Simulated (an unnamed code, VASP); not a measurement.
# Two plane-wave programs on SiC

INCAR

```
SYSTEM = SiC
PREC = Accurate ; ENCUT = 600
EDIFF = 1E-6 ; ISMEAR = 0
SIGMA = 0.02 ; LREAL = .FALSE.
LASPH = .TRUE. ; NELM = 120
ALGO = Normal ; ISIF = 2
LWAVE = .FALSE. ; LCHARG = .FALSE.
GGA = CA ; NBANDS = 16
GGA_COMPAT = .FALSE.
```

The input KPOINTS:

```
Automatic mesh
0
G
  8 6 10
  0 0 0
```

Contents of POSCAR:

```
SiC
1.0
    3.1503048237      0.0000000000      0.0000000000
    0.0000000000      4.4552037582      0.0000000000
    0.0000000000      0.0000000000      3.0375573564
Si C
2 2
Direct
    0.0000000000      0.0014030253      0.0000000000
    0.5000000000      0.5014030253      0.5000000000
    0.5000000000      0.2485969747      0.0000000000
    1.0000000000      0.7485969747      0.5000000000
```

Input for the unnamed code:

```yaml
crystal:
  lattice:
    - [3.1503048237, 0.0, 0.0]
    - [0.0, 4.4552037582, 0.0]
    - [0.0, 0.0, 3.0375573564]
  atoms:
    - { symbol: Si, position: [0.0, 0.0014030253, 0.0] }
    - { symbol: C, position: [0.5, 0.2485969747, 0.0] }
    - { symbol: Si, position: [0.5, 0.5014030253, 0.5] }
    - { symbol: C, position: [1.0, 0.7485969747, 0.5] }
basis:
  ecutwfc: 420
kpoints:
  mp_grid: { grid: [8, 6, 10] }
  band_path:
    path:
      - [[0.0, 0.0, 0.0], [0.0, -1.0, 0.0], [0.0, -1.0, 0.26757447]]
      - [[0.0, 0.0, 0.73242553], [0.0, 0.0, 0.0], [-0.75000001, 0.0, 0.0]]
      - [[-0.24999999, -1.0, 0.0], [0.0, -1.0, 0.0]]
      - [[0.0, 0.0, 0.0], [0.0, -0.5, 0.5], [-0.5, -0.5, 0.5], [-0.5, -0.5, 0.0], [0.0, 0.0, 0.0], [-0.5, 0.0, 0.5], [-0.5, -0.5, 0.5]]
    npoints: 10
hamiltonian:
  xc: lda
  pseudopotentials: { kind: paw, paw: { folder: soft_1 } }
scf:
  occupations: { method: gaussian, width: 0.02 }
  n_extra_bands: 8
output:
  forces: true
  stress: true
  eigenvalues: true
```

Alike in both runs: task single point; functional LDA; k mesh 8 × 6 × 10; occupations gaussian, width 0.02 eV; no spin polarisation.

```csv
,VASP,unnamed code
version,VASP 6.6.1,unnamed code
potentials or method,"VASP PAW LDA potentials, release 64 (Si, C), cutoff 600 eV","scalar-relativistic, plane waves, PAW"
valence electrons in the cell,16,16
```

|  | VASP | unnamed code | unnamed code less VASP |
| --- | --- | --- | --- |
| gap on the k mesh at the Fermi level (eV) | 1.06 | 1.07 | +0.014 |
| least direct gap on the mesh (eV) | 1.16 | 1.17 | +0.014 |
| pressure (GPa) | -10.0 | -10.3 | -0.21 |

LDA's correlation is that of Perdew and Zunger in VASP and of Perdew and Wang (1992) in the unnamed code.

How long it took:

|  | unnamed code | VASP |
| --- | --- | --- |
| wall time | 1.1 s | not given |
| run on | 4 threads | 1 core |
| processor | AMD EPYC 9R45 (Zen 5) | Intel Xeon Platinum 8488C (Sapphire Rapids) |
| launch command | `dft run input.yaml --threads 4 --pin off --max-ram 10240MiB --backend cpu --events-out ev --progress --plain --runs-dir out` | `mpirun -np 1 vasp_std > vasp.out` |

Each time is that of a single run on a shared host, so it is rough. A time includes anything else that the run computed. The unnamed code was a development build. These times show the scale of the cost.
